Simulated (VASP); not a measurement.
Li3ZrN: relaxation of cell and atoms with PBE

Li3ZrN:

```
Li Zr N
1.0
     3.71763    0.00000    0.00000
     0.04706    4.32417    0.00000
     1.83337    0.48805    8.20789
Li Zr N
6 2 2
Cartesian
  3.3284 2.4932 7.7238
  3.3846 2.1723 4.5846
  3.5476 2.0606 2.5672
  1.5375 2.3372 6.2041
  1.7075 2.0559 1.5302
  3.4856 4.4946 6.1576
  3.4747 4.2322 0.6443
  1.6197 4.2415 3.4937
  1.6331 2.0557 3.5660
  3.4019 1.9980 0.4639
```

```json
{
 "Program": "VASP 6.6.1",
 "Task": "relaxation of cell and atoms",
 "Functional": "PBE",
 "Potentials or basis": "VASP PAW PBE potentials, release 64 (Li_sv, Zr_sv, N)",
 "Cutoff": "600 eV",
 "k mesh": "6 × 4 × 2",
 "Occupations": "gaussian, width 0.1 eV",
 "Spin": "no spin polarisation",
 "Dipole correction": "no",
 "Further INCAR settings": "ALGO = Normal; EDIFF = 1e-06; IBRION = 2; EDIFFG = -0.04; NSW = 90; ISIF = 3"
}
```

```json
{
 "Relaxed volume": "14.46 Å³/atom",
 "Relaxed cell": "a = 3.588 Å, b = 4.337 Å, c = 9.468 Å, α = 89.36°, β = 78.99°, γ = 89.99°",
 "Space group after relaxing (to 0.1 Å)": "Cm (No. 8)",
 "Energy gained by relaxing": "34.4 meV/atom",
 "Ionic steps": "17",
 "Pressure after relaxing": "0.0 GPa",
 "Largest force after relaxing": "0.031 eV/Å",
 "Band gap on the k mesh": "zero (bands 26 and 27 overlap by 0.43 eV)"
}
```

Forces in eV/Å, atoms in the order of the input:
```
Li  -0.010 -0.009 -0.018
Li  -0.010  0.018  0.009
Li   0.003  0.007  0.006
Li  -0.018 -0.003  0.019
Li  -0.001  0.005  0.005
Li   0.015 -0.003 -0.004
Zr   0.000 -0.001  0.022
Zr   0.001  0.008 -0.011
N    0.012  0.008 -0.027
N    0.009 -0.030 -0.001
```

The path:
| step | energy change (eV) | largest force (eV/Å) | pressure (GPa) | volume (Å³) |
| --- | --- | --- | --- | --- |
| 1 | 0.0000 | 0.5897 | 2.82 | 131.95 |
| 2 | -0.1061 | 0.3189 | -0.46 | 136.42 |
| 3 | -0.1100 | 0.2929 | -1.16 | 137.52 |
| 4 | -0.1777 | 0.2415 | -0.47 | 137.63 |
| 5 | -0.2018 | 0.3560 | 0.38 | 137.69 |
| 6 | -0.2375 | 0.3506 | 0.18 | 138.56 |
| 7 | -0.2822 | 0.4121 | -0.10 | 140.70 |
| 8 | -0.3123 | 0.1753 | 0.24 | 141.05 |
| 9 | -0.3199 | 0.1658 | 0.54 | 141.32 |
| 10 | -0.3297 | 0.1216 | -0.51 | 143.71 |
| 11 | -0.3298 | 0.1252 | -0.42 | 143.49 |
| 12 | -0.3384 | 0.0939 | 0.02 | 143.89 |
| 13 | -0.3385 | 0.0947 | 0.06 | 143.94 |
| 14 | -0.3414 | 0.0594 | 0.02 | 144.22 |
| 15 | -0.3431 | 0.0651 | -0.03 | 144.59 |
| 16 | -0.3431 | 0.0721 | -0.04 | 144.65 |
| 17 | -0.3443 | 0.0314 | 0.03 | 144.63 |

Final structure:
```
Li Zr N
1.0
     3.58799   -0.01870    0.00849
     0.02394    4.33627   -0.09554
     1.78735    0.30068    9.29312
Li Zr N
6 2 2
Direct
  0.44601 0.45614 0.95913
  0.65584 0.44330 0.54268
  0.76952 0.44729 0.31099
  0.04640 0.45200 0.76015
  0.33032 0.45135 0.18736
  0.54873 0.95109 0.74786
  0.87675 0.95369 0.09362
  0.22499 0.94541 0.40275
  0.21584 0.44447 0.41906
  0.88560 0.45526 0.07640
```

Levels at points of the mesh, in eV from the Fermi level:
| k point | band 22 | band 23 | band 24 | band 25 | band 26 | band 27 | band 28 | band 29 | band 30 | band 31 |
| --- | --- | --- | --- | --- | --- | --- | --- | --- | --- | --- |
| (0.00, 0.00, 0.00) | -1.91 | -1.65 | -1.39 | -1.09 | -0.27 | 0.28 | 1.11 | 1.27 | 2.14 | 2.23 |
| (0.50, 0.00, 0.00) | -1.26 | -1.25 | -1.13 | -0.40 | -0.38 | -0.31 | 0.23 | 1.60 | 1.85 | 1.86 |
| (0.00, 0.50, 0.00) | -2.85 | -2.59 | -1.56 | -1.02 | -0.91 | 0.11 | 1.06 | 1.51 | 2.93 | 3.03 |
| (0.50, 0.50, 0.00) | -3.54 | -0.99 | -0.89 | -0.24 | -0.07 | -0.03 | 0.36 | 2.55 | 2.86 | 3.10 |
| (0.00, 0.00, 0.50) | -1.89 | -1.70 | -1.40 | -1.16 | -0.18 | 0.41 | 1.23 | 1.59 | 1.68 | 2.14 |
| (0.50, 0.00, 0.50) | -1.26 | -1.25 | -1.13 | -0.40 | -0.38 | -0.30 | 0.23 | 1.60 | 1.83 | 1.88 |
| (0.00, 0.50, 0.50) | -2.84 | -2.43 | -1.99 | -0.94 | -0.60 | 0.57 | 1.08 | 1.50 | 2.17 | 3.27 |
| (0.50, 0.50, 0.50) | -3.54 | -0.99 | -0.90 | -0.24 | -0.07 | -0.03 | 0.37 | 2.55 | 2.85 | 3.11 |

Run time: 16 min on 1 thread of Intel(R) Xeon(R) 6975P-C (Granite Rapids) (shared host), peak memory 0.35 GiB.

Caveat: the k points lie up to 0.36 Å⁻¹ apart in the final cell; the cutoff is under 1.25 times the usual one of these potentials, so pressure, stress and relaxed cells hold a basis-set (Pulay) error.
